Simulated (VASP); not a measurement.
# CuO (P4/nmm) in VASP: notebook

Aim: see how the results for CuO move with the level of theory and the settings. Levels: PBEsol+U, PBE. Tasks: single point.

Everything below comes from runs of VASP 6.6.1. Logs are shortened: lines on timing, memory, paths and dates and some standing lists are left out, and cuts for length are marked.

## (1) The cell of the first run

It takes space group P4/nmm (No. 129, tetragonal). Conventional cell: a = 3.175 Å, b = 3.175 Å, c = 4.650 Å, α = 90.00°, β = 90.00°, γ = 90.00°. Within 2.7 Å of Cu (site symmetry -4m2) lie 4 O at 2.02 Å and 4 Cu at 2.25 Å. O (site symmetry 4mm) has 4 Cu at 2.02 Å within 2.7 Å.

## (2) Single point, PBEsol+U

Input file INCAR:

```
PREC = Accurate ; ENCUT = 820
EDIFF = 1E-6 ; ISMEAR = -1
SIGMA = 0.05 ; LREAL = F
LASPH = T ; NELM = 200
ALGO = Normal ; ISIF = 2
LWAVE = F ; LCHARG = T
LMAXMIX = 4 ; LDAU = T
LDAUTYPE = 2 ; LDAUL = 2 -1
LDAUU = 4.5 0 ; LDAUJ = 0 0
LDAUPRINT = 1 ; GGA = PS
LELF = T ; LVHAR = T
NBANDS = 33 ; GGA_COMPAT = F
```

Input file KPOINTS:

```
regular mesh
0
Gamma
  8 8 6
```

Input file POSCAR:

```
CuO
1.0
    3.1754955000      0.0000000000      0.0000000000
    0.0000000000      3.1754955000      0.0000000000
    0.0000000000      0.0000000000      4.6495318700
Cu O
2 2
Direct
    0.0000000000      0.0000000000      0.0000000000
    0.5000000000      0.5000000000      0.0000000000
    0.5000000000      0.0000000000      0.2670000000
    0.0000000000      0.5000000000      0.7330000000
```

Potentials or basis: VASP PAW PBE potentials, release 64 (Cu_sv_GW, O).

Run with:

```
$ cat potpaw_PBE.64/Cu_sv_GW/POTCAR potpaw_PBE.64/O/POTCAR > POTCAR
$ mpirun -np 1 vasp_std > vasp.out
```

OUTCAR:

```text
PREC = Accurate
   ENCUT = 820
   EDIFF = 1E-6
   ISMEAR = -1
   LREAL = F
   LASPH = T
   NELM = 200
   ISIF = 2
   GGA = PS

 ion  position               nearest neighbor table
   1  0.000  0.000  0.000-   3 2.02   4 2.02   4 2.02   3 2.02   2 2.25   2 2.25   2 2.25   2 2.25

   2  0.500  0.500  0.000-   3 2.02   4 2.02   3 2.02   4 2.02   1 2.25   1 2.25   1 2.25   1 2.25

   3  0.500  0.000  0.267-   1 2.02   2 2.02   2 2.02   1 2.02
   4  0.000  0.500  0.733-   1 2.02   2 2.02   1 2.02   2 2.02

  LATTYP: Found a simple tetragonal cell.
 ALAT       =     3.1754955000
 C/A-ratio  =     1.4641909806

  Lattice vectors:

 A1 = (   3.1754955000,   0.0000000000,   0.0000000000)
 A2 = (   0.0000000000,   3.1754955000,   0.0000000000)
 A3 = (   0.0000000000,   0.0000000000,   4.6495318700)

Analysis of symmetry for initial positions (statically):
=====================================================================
 Subroutine PRICEL returns:
 Original cell was already a primitive cell.

 Routine SETGRP: Setting up the symmetry group for a
 simple tetragonal supercell.

 Subroutine GETGRP returns: Found 16 space group operations
 (whereof  8 operations were pure point group operations)
 out of a pool of 16 trial point group operations.

The static configuration has the point symmetry D_2d.
 The point group associated with its full space group is D_4h.

Analysis of symmetry for dynamics (positions and initial velocities):
=====================================================================
 Subroutine PRICEL returns:
 Original cell was already a primitive cell.

 Routine SETGRP: Setting up the symmetry group for a
 simple tetragonal supercell.

 Subroutine GETGRP returns: Found 16 space group operations
 (whereof  8 operations were pure point group operations)
 out of a pool of 16 trial point group operations.

The dynamic configuration has the point symmetry D_2d.
 The point group associated with its full space group is D_4h.

 Subroutine INISYM returns: Found 16 space group operations
 (whereof  8 operations are pure point group operations),
 and found     1 'primitive' translations

----------------------------------------------------------------------------------------

                                     Primitive cell

  volume of cell :      46.8848

  direct lattice vectors                    reciprocal lattice vectors
     3.175495500  0.000000000  0.000000000     0.314911484  0.000000000  0.000000000
     0.000000000  3.175495500  0.000000000     0.000000000  0.314911484  0.000000000
     0.000000000  0.000000000  4.649531870     0.000000000  0.000000000  0.215075416

  length of vectors
     3.175495500  3.175495500  4.649531870     0.314911484  0.314911484  0.215075416

  position of ions in fractional coordinates (direct lattice)
     0.000000000  0.000000000  0.000000000
     0.500000000  0.500000000  0.000000000
     0.500000000  0.000000000  0.267000000
     0.000000000  0.500000000  0.733000000

  ion indices of the primitive-cell ions
   primitive index   ion index
                 1           1
                 2           2
                 3           3
                 4           4

----------------------------------------------------------------------------------------
[... 99 lines left out ...]
   GGA     = PS    functional components
   LHFCALC =     F    Hartree Fock is set to
   AEXX    =    0.0000 exact exchange contribution
   IVDW    =     0    specifies the selected vdW correction
   LEPSILON=     F    determine dielectric tensor
   LRPA    =     F    only Hartree local field effects (RPA)
 non-spin polarized calculation
  energy-cutoff  :      820.00
  volume of cell :       46.88
 maximum number of plane-waves:      2541
 NGX is ok and might be reduce to    30

atom =   1  type =  1  l = 2

 onsite density matrix

spin component  1

  0.9213  0.0000  0.0000 -0.0000  0.0000
  0.0000  0.8732 -0.0000 -0.0000  0.0000
  0.0000 -0.0000  0.9278  0.0000 -0.0000
 -0.0000 -0.0000  0.0000  0.8732  0.0000
  0.0000  0.0000 -0.0000  0.0000  0.9266

spin component  2

  0.9213  0.0000  0.0000 -0.0000  0.0000
  0.0000  0.8732 -0.0000 -0.0000  0.0000
  0.0000 -0.0000  0.9278  0.0000 -0.0000
 -0.0000 -0.0000  0.0000  0.8732  0.0000
  0.0000  0.0000 -0.0000  0.0000  0.9266

 occupancies and eigenvectors

  o =  0.8732  v =  0.0000  0.4985 -0.0000 -0.8669  0.0000  0.0000  0.0000  0.0000  0.0000  0.0000      0.0000  0.0000  0.0000  0.0000  0.0000  0.0000  0.0000  0.0000  0.0000  0.0000
  o =  0.8732  v =  0.0000  0.0000  0.0000  0.0000  0.0000  0.0000  0.4985 -0.0000 -0.8669  0.0000      0.0000  0.0000  0.0000  0.0000  0.0000  0.0000  0.0000  0.0000  0.0000  0.0000
  o =  0.8732  v =  0.0000 -0.8669  0.0000 -0.4985 -0.0000  0.0000  0.0000  0.0000  0.0000  0.0000      0.0000  0.0000  0.0000  0.0000  0.0000  0.0000  0.0000  0.0000  0.0000  0.0000
  o =  0.8732  v =  0.0000  0.0000  0.0000  0.0000  0.0000  0.0000 -0.8669  0.0000 -0.4985 -0.0000      0.0000  0.0000  0.0000  0.0000  0.0000  0.0000  0.0000  0.0000  0.0000  0.0000
  o =  0.9213  v =  0.0000  0.0000  0.0000  0.0000  0.0000  1.0000  0.0000  0.0000  0.0000  0.0000      0.0000  0.0000  0.0000  0.0000  0.0000  0.0000  0.0000  0.0000  0.0000  0.0000
  o =  0.9213  v =  1.0000  0.0000  0.0000  0.0000  0.0000  0.0000  0.0000  0.0000  0.0000  0.0000      0.0000  0.0000  0.0000  0.0000  0.0000  0.0000  0.0000  0.0000  0.0000  0.0000
  o =  0.9266  v =  0.0000  0.0000  0.0000  0.0000  0.0000  0.0000  0.0000 -0.0000 -0.0000 -1.0000      0.0000  0.0000  0.0000  0.0000  0.0000  0.0000  0.0000  0.0000  0.0000  0.0000
  o =  0.9266  v =  0.0000  0.0000 -0.0000 -0.0000 -1.0000  0.0000  0.0000  0.0000  0.0000  0.0000      0.0000  0.0000  0.0000  0.0000  0.0000  0.0000  0.0000  0.0000  0.0000  0.0000
  o =  0.9278  v =  0.0000  0.0000  1.0000  0.0000  0.0000  0.0000  0.0000  0.0000  0.0000  0.0000      0.0000  0.0000  0.0000  0.0000  0.0000  0.0000  0.0000  0.0000  0.0000  0.0000
  o =  0.9278  v =  0.0000  0.0000  0.0000  0.0000  0.0000  0.0000  0.0000  1.0000  0.0000  0.0000      0.0000  0.0000  0.0000  0.0000  0.0000  0.0000  0.0000  0.0000  0.0000  0.0000

atom =   2  type =  1  l = 2

 onsite density matrix

spin component  1

  0.9213  0.0000  0.0000 -0.0000 -0.0000
  0.0000  0.8732 -0.0000 -0.0000  0.0000
  0.0000 -0.0000  0.9278  0.0000  0.0000
 -0.0000 -0.0000  0.0000  0.8732 -0.0000
 -0.0000  0.0000  0.0000 -0.0000  0.9266

spin component  2

  0.9213  0.0000  0.0000 -0.0000 -0.0000
  0.0000  0.8732 -0.0000 -0.0000  0.0000
  0.0000 -0.0000  0.9278  0.0000  0.0000
 -0.0000 -0.0000  0.0000  0.8732 -0.0000
 -0.0000  0.0000  0.0000 -0.0000  0.9266

 occupancies and eigenvectors

  o =  0.8732  v =  0.0000  0.5767 -0.0000 -0.8170 -0.0000  0.0000  0.0000  0.0000  0.0000  0.0000      0.0000  0.0000  0.0000  0.0000  0.0000  0.0000  0.0000  0.0000  0.0000  0.0000
  o =  0.8732  v =  0.0000  0.0000  0.0000  0.0000  0.0000  0.0000  0.5767 -0.0000 -0.8170 -0.0000      0.0000  0.0000  0.0000  0.0000  0.0000  0.0000  0.0000  0.0000  0.0000  0.0000
  o =  0.8732  v =  0.0000  0.8170 -0.0000  0.5767  0.0000  0.0000  0.0000  0.0000  0.0000  0.0000      0.0000  0.0000  0.0000  0.0000  0.0000  0.0000  0.0000  0.0000  0.0000  0.0000
  o =  0.8732  v =  0.0000  0.0000  0.0000  0.0000  0.0000  0.0000  0.8170 -0.0000  0.5767  0.0000      0.0000  0.0000  0.0000  0.0000  0.0000  0.0000  0.0000  0.0000  0.0000  0.0000
  o =  0.9213  v =  0.0000  0.0000  0.0000  0.0000  0.0000  1.0000  0.0000  0.0000  0.0000  0.0000      0.0000  0.0000  0.0000  0.0000  0.0000  0.0000  0.0000  0.0000  0.0000  0.0000
  o =  0.9213  v =  1.0000  0.0000  0.0000  0.0000  0.0000  0.0000  0.0000  0.0000  0.0000  0.0000      0.0000  0.0000  0.0000  0.0000  0.0000  0.0000  0.0000  0.0000  0.0000  0.0000
  o =  0.9266  v =  0.0000  0.0000 -0.0000  0.0000 -1.0000  0.0000  0.0000  0.0000  0.0000  0.0000      0.0000  0.0000  0.0000  0.0000  0.0000  0.0000  0.0000  0.0000  0.0000  0.0000
  o =  0.9266  v =  0.0000  0.0000  0.0000  0.0000  0.0000  0.0000  0.0000 -0.0000  0.0000 -1.0000      0.0000  0.0000  0.0000  0.0000  0.0000  0.0000  0.0000  0.0000  0.0000  0.0000
  o =  0.9278  v =  0.0000  0.0000  0.0000  0.0000  0.0000  0.0000 -0.0000 -1.0000 -0.0000  0.0000      0.0000  0.0000  0.0000  0.0000  0.0000  0.0000  0.0000  0.0000  0.0000  0.0000
  o =  0.9278  v =  0.0000 -0.0000 -1.0000 -0.0000  0.0000  0.0000  0.0000  0.0000  0.0000  0.0000      0.0000  0.0000  0.0000  0.0000  0.0000  0.0000  0.0000  0.0000  0.0000  0.0000

 number of electron      49.9999975 magnetization

 Free energy of the ion-electron system (eV)
  ---------------------------------------------------
  ext. energy  EPLUGINS =         0.00000000
  ---------------------------------------------------
  free energy    TOTEN  =       -14.01214115 eV

  energy without entropy =      -13.96577648  energy(sigma->0) =      -13.98895882

 E-fermi :   2.5175     XC(G=0): -11.2605

 val. band max:        2.5035208698   @ k =   0.5000   0.0000   0.3333
 cond. band min:       2.5372397225   @ k =   0.2500   0.1250   0.3333
 fundamental gap:      0.0337188527
 Fermi energy:         2.5174536876

 k-point     1 :       0.0000    0.0000    0.0000
  band No.  band energies     occupation
      1    -108.1373      2.00000
      2    -108.0803      2.00000
      3     -65.7994      2.00000
      4     -65.7994      2.00000
      5     -65.7048      2.00000
      6     -65.6556      2.00000
[... 853 lines left out ...]
     32      15.9134      0.00000
     33      17.3269      0.00000

 [... further k-points ...]

------------------------ aborting loop because EDIFF is reached ----------------------------------------

  FORCE on cell =-STRESS in cart. coord.  units (eV):
  Direction    XX          YY          ZZ          XY          YZ          ZX
  --------------------------------------------------------------------------------------
  -------------------------------------------------------------------------------------
  Total        5.3561638      5.3561638     -4.4123692      0.0000000      0.0000000      0.0000000
  in kB      183.0341826    183.0341826   -150.7822398      0.0000000      0.0000000      0.0000000
  external PRESSURE =      71.7620418 kB  Pullay stress =       0.0000000 kB

 VOLUME and BASIS-vectors are now :
 -----------------------------------------------------------------------------
  energy-cutoff  :      820.00
  volume of cell :       46.88
      direct lattice vectors                 reciprocal lattice vectors
     3.175495500  0.000000000  0.000000000     0.314911484  0.000000000  0.000000000
     0.000000000  3.175495500  0.000000000     0.000000000  0.314911484  0.000000000
     0.000000000  0.000000000  4.649531870     0.000000000  0.000000000  0.215075416

 POSITION                                       TOTAL-FORCE (eV/Angst)
 -----------------------------------------------------------------------------------
      0.00000      0.00000      0.00000        -0.000000     -0.000000      0.000000
      1.58775      1.58775      0.00000         0.000000      0.000000      0.000000
      1.58775      0.00000      1.24143         0.000000      0.000000     -1.388536
      0.00000      1.58775      3.40811        -0.000000     -0.000000      1.388536
 -----------------------------------------------------------------------------------
    total drift:                                0.000000      0.000000      0.000000

  FREE ENERGIE OF THE ION-ELECTRON SYSTEM (eV)
  ---------------------------------------------------
  free  energy   TOTEN  =       -14.0121411542 eV

  energy  without entropy=      -13.9657764794  energy(sigma->0) =      -13.98895882
```

Run time: 3.8 min. Hardware: 1 thread of Intel Xeon Platinum 8259CL at 2.50GHz (Skylake/Cascade Lake), shared host; peak memory 0.32 GiB.

Results:

- Free energy: -14.0121 eV
- Pressure: 7.2 GPa
- Largest force: 1.389 eV/Å
- Band gap on the k mesh: zero (bands 25 and 26 overlap by 1.21 eV)

Forces in eV/Å, atoms in the order of the input:
```
Cu   0.000  0.000  0.000
Cu   0.000  0.000  0.000
O    0.000  0.000 -1.389
O    0.000  0.000  1.389
```

Stress tensor (GPa, compression positive):
```
 18.30   0.00   0.00
  0.00  18.30   0.00
  0.00   0.00 -15.08
```

Levels at points of the mesh, in eV from the Fermi level:
```
           k point  band 23  band 24  band 25  band 26  band 27  band 28
(0.00, 0.00, 0.00)    -0.93    -0.17     0.52     0.52     1.52     6.74
(0.50, 0.00, 0.00)    -0.32    -0.32     0.03     0.03     5.67     5.67
(0.50, 0.50, 0.00)    -1.68    -1.68    -0.69    -0.69     5.93     5.93
(0.00, 0.00, 0.50)    -0.93    -0.69     0.33     0.33     3.13     5.92
(0.50, 0.00, 0.50)     0.07     0.07     0.09     0.09     5.53     5.53
(0.50, 0.50, 0.50)    -1.91    -1.91    -0.54    -0.54     6.88     6.88
```

Eigenvalues of the final occupation matrices:
| site | spin | trace | eigenvalues |
| --- | --- | --- | --- |
| site 1 d | 1 | 4.52 | 0.87 0.87 0.92 0.93 0.93 |
| site 1 d | 2 | 4.52 | 0.87 0.87 0.92 0.93 0.93 |
| site 2 d | 1 | 4.52 | 0.87 0.87 0.92 0.93 0.93 |
| site 2 d | 2 | 4.52 | 0.87 0.87 0.92 0.93 0.93 |

Caveat: the stress differs along the axes, from -15 to 18 GPa; the PAW data sets were made with another functional, which shifts forces and pressure a little; U without spin polarisation on a metal has little footing.

## (3) Single point, PBE

This run uses another cell than the first one, of 11.49 Å³/atom.

Input file INCAR:

```
SYSTEM = CuO
PREC = Accurate
ENCUT = 1340
EDIFF = 1E-6
ISMEAR = -1
SIGMA = 0.05
LREAL = .False.
LASPH = .True.
NELM = 120
ALGO = Normal
ISIF = 2
LWAVE = .False.
LCHARG = .False.
GGA = PE
NBANDS = 33
GGA_COMPAT = .False.
```

Input file KPOINTS:

```
Automatic mesh
0
Gamma
  8 8 6
  0 0 0
```

Input file POSCAR:

```
CuO
1.0
    3.1541828075      0.0000000000      0.0000000000
    0.0000000000      3.1541828075      0.0000000000
    0.0000000000      0.0000000000      4.6183260179
Cu O
2 2
Direct
    0.0000000000      0.0000000000      0.0000000000
    0.5000000000      0.5000000000      0.0000000000
    0.5000000000      0.0000000000      0.2670000000
    0.0000000000      0.5000000000      0.7330000000
```

Potentials or basis: VASP PAW PBE potentials, release 64 (Cu_sv_GW, O_h).

Run with:

```
$ cat potpaw_PBE.64/Cu_sv_GW/POTCAR potpaw_PBE.64/O_h/POTCAR > POTCAR
$ mpirun -np 1 vasp_std > vasp.out
```

Run time: 6.3 min. Hardware: 1 thread of Intel Xeon Platinum 8259CL at 2.50GHz (Skylake/Cascade Lake), shared host; peak memory 0.54 GiB.

The run converged. Its results:

* Free energy: -16.2013 eV
* Pressure: 20.5 GPa
* Largest force: 0.644 eV/Å
* Band gap on the k mesh: zero (bands 25 and 26 overlap by 0.84 eV)

Forces in eV/Å, atoms in the order of the input:
```
Cu   0.000  0.000  0.000
Cu   0.000  0.000  0.000
O    0.000  0.000 -0.644
O    0.000  0.000  0.644
```

Stress tensor (GPa, compression positive):
```
33.94  0.00  0.00
 0.00 33.94  0.00
 0.00  0.00 -6.35
```

Levels at points of the mesh, in eV from the Fermi level:
```
           k point  band 23  band 24  band 25  band 26  band 27  band 28
(0.00, 0.00, 0.00)    -0.48    -0.36     0.44     0.44     1.13     6.52
(0.50, 0.00, 0.00)    -0.26    -0.26    -0.01    -0.01     5.34     5.34
(0.50, 0.50, 0.00)    -1.58    -1.58    -0.40    -0.40     5.63     5.63
(0.00, 0.00, 0.50)    -0.79    -0.48     0.26     0.26     2.76     5.68
(0.50, 0.00, 0.50)     0.03     0.03     0.10     0.10     5.16     5.16
(0.50, 0.50, 0.50)    -1.67    -1.67    -0.28    -0.28     6.57     6.57
```

Caveat: the stress differs along the axes, from -6 to 34 GPa; semilocal functionals often make such compounds metallic where correlation or magnetic order opens a gap, which also shifts bond lengths. With open d or f shells a metallic result of PBE can be an artefact of self-interaction; +U or a hybrid may open a gap.

[end of part 1 of 2]

The gap in the log of VASP goes by the Fermi energy; the results here count the filled bands.